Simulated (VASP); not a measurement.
Write the native input for VASP 6.6.1 that does the following.

```
Task                   : single point
Functional             : r2SCAN
Potentials or basis    : VASP PAW PBE potentials, release 64 (Tl_d, Cl)
Cutoff                 : 550 eV
k mesh                 : 7 × 7 × 7
Occupations            : fermi-dirac, width 0.05 eV
Spin                   : no spin polarisation
Dipole correction      : no
Further INCAR settings : ALGO = Normal; EDIFF = 1e-06; NBANDS = 17
```

TlCl:

```
Tl Cl
1.0
     3.85939    0.00000    0.00000
     0.00000    3.85939    0.00000
     0.00000    0.00000    3.85939
Tl Cl
1 1
Direct
  0.00000 0.00000 0.00000
  0.50000 0.50000 0.50000
```

One way to write it, as run:

POSCAR

```
TlCl
1.0
    3.8593914685      0.0000000000      0.0000000000
    0.0000000000      3.8593914685      0.0000000000
    0.0000000000      0.0000000000      3.8593914685
Tl Cl
1 1
Direct
    0.0000000000      0.0000000000      0.0000000000
    0.5000000000      0.5000000000      0.5000000000
```

INCAR.step1

```
PREC = Accurate
ENCUT = 550
ISMEAR = -1
SIGMA = 0.05
LREAL = F
LASPH = T
NELM = 120
NBANDS = 17
GGA = PE
ALGO = Normal
EDIFF = 1E-5
LWAVE = T
LCHARG = F
GGA_COMPAT = F
```

INCAR.step2

```
PREC = Accurate
ENCUT = 550
EDIFF = 1E-6
ISMEAR = -1
SIGMA = 0.05
LREAL = F
LASPH = T
NELM = 120
ALGO = Normal
ISIF = 2
LWAVE = F
LCHARG = T
METAGGA = R2SCAN
LMIXTAU = T
LELF = T
LVHAR = T
NBANDS = 17
ISTART = 1
GGA_COMPAT = F
```

KPOINTS

```
regular mesh
0
Gamma
  7 7 7
```

Potentials or basis: VASP PAW PBE potentials, release 64 (Tl_d, Cl).

The run is started by

```bash
$ cat potpaw_PBE.64/Tl_d/POTCAR potpaw_PBE.64/Cl/POTCAR > POTCAR
$ cp INCAR.step1 INCAR
$ mpirun -np 1 vasp_std > vasp.out
$ cp INCAR.step2 INCAR
$ mpirun -np 1 vasp_std > vasp.out
```

It gave:

```yaml
Pressure: -0.5 GPa
Band_gap_on_the_k_mesh: 2.97 eV
```

Caveat: the PAW data sets were made with another functional, which shifts forces and pressure a little; spin-orbit coupling is left out, which moves the levels of the heavy elements; an odd mesh through Γ misses points on the zone boundary, where band edges can lie.

Run time: 58 s on 1 thread of Intel(R) Xeon(R) Platinum 8488C (Sapphire Rapids), on a shared host, peak memory 0.17 GiB.
